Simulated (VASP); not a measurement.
Wanted: the native input for a VASP 6.6.1 run.

```yaml
Task: single point
Functional: PBEsol
Potentials_or_basis: VASP PAW PBE potentials, release 64 (Ge_d)
Cutoff: 500 eV
k_mesh: 9 × 9 × 5
Occupations: gaussian, width 0.1 eV
Spin: no spin polarisation
Dipole_correction: no
Further_INCAR_settings: ALGO = Normal; EDIFF = 1e-06; NBANDS = 36
```

The structure of Ge lies in POSCAR:

```
Ge
1.0
    3.9997550619     -0.0000028883      0.0000000000
   -1.9998750296      3.4638909366      0.0000000000
    0.0000000000      0.0000000000      6.5885887219
Ge
4
Direct
    0.6666666667      0.3333333333      0.0627065960
    0.3333333333      0.6666666667      0.5627065960
    0.6666666667      0.3333333333      0.4372934040
    0.3333333333      0.6666666667      0.9372934040
```

This isn't the form of Ge at room conditions, which is diamond.

One way to write it, as run:

INCAR

```
PREC = Accurate ; ENCUT = 500
EDIFF = 1E-6 ; ISMEAR = 0
SIGMA = 0.1 ; LREAL = F
LASPH = T ; NELM = 120
ALGO = Normal ; ISIF = 2
LWAVE = F ; LCHARG = T
GGA = PS ; LELF = T
LVHAR = T ; NBANDS = 36
GGA_COMPAT = F
```

KPOINTS

```
Automatic mesh
0
Gamma
  9 9 5
```

Potentials or basis: VASP PAW PBE potentials, release 64 (Ge_d).

Command:

```bash
$ cat potpaw_PBE.64/Ge_d/POTCAR > POTCAR
$ mpirun -np 1 vasp_std > vasp.out
```

It gave:

| Item | Value |
| --- | --- |
| Pressure | -0.2 GPa |
| Largest force | 0.007 eV/Å |
| Band gap on the k mesh | zero (filled and empty bands overlap) |

Caveat: semilocal functionals underestimate gaps, and a narrow one can read as zero; the PAW data sets were made with another functional, which shifts forces and pressure a little.

Wall time 110 s on 1 thread of Intel(R) Xeon(R) Processor (Emerald Rapids) (shared host), peak memory 0.24 GiB.
